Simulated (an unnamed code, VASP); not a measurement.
## Two plane-wave programs on Tl5Ga

```xyz
6
Lattice="6.4101 0.0000 0.0000 -3.2051 5.5513 0.0000 0.0000 0.0000 8.8381" Properties=species:S:1:pos:R:3 pbc="T T T"
Tl    0.0000    0.0000    2.7939
Tl    0.0000    0.0000    6.0442
Tl    3.2051    0.0000    0.0000
Tl   -1.6025    2.7757    0.0000
Tl    1.6025    2.7757    0.0000
Ga    0.0000    0.0000    0.0000
```

Alike in both runs: functional PBE; k mesh 6 × 6 × 6; occupations gaussian, width 0.1 eV; no spin polarisation.

The unnamed code relaxed the structure, and its values are those at the end. VASP's run is a single point on that final structure, the one shown.

|  | VASP | unnamed code |
| --- | --- | --- |
| version | VASP 6.6.1 | unnamed code |
| potentials or method | VASP PAW PBE potentials, release 64 (Tl_d, Ga_d) | scalar-relativistic, plane waves, PAW |
| plane-wave cutoff (eV) | 520 | 420 |
| valence electrons in the cell | 78 | 78 |

|  | VASP | unnamed code | unnamed code less VASP |
| --- | --- | --- | --- |
| gap on the k mesh at the Fermi level (eV) | none | none | - |
| pressure (GPa) | 0.0 | 0.0 | +0.03 |

A gap of «none» marks a metal or a gap that the smearing closes.

Spin-orbit coupling is off throughout.

Cost of the runs:

|  | unnamed code | VASP |
| --- | --- | --- |
| wall time | 84 s | not given |
| run on | 1 thread | 1 core |
| processor | AMD EPYC 7B13 (Zen 3) | Intel Xeon Platinum 8488C (Sapphire Rapids) |
| launch command | `dft run input.yaml --threads 1 --pin off --max-ram 2560MiB --backend cpu --events-out ev --progress --plain --runs-dir out` | `mpirun -np 1 vasp_std > vasp.out` |

Each time is that of a single run on a host shared with other jobs, which can slow it. The unnamed code's time covers its whole relaxation, of 5 steps. The unnamed code was a development build.
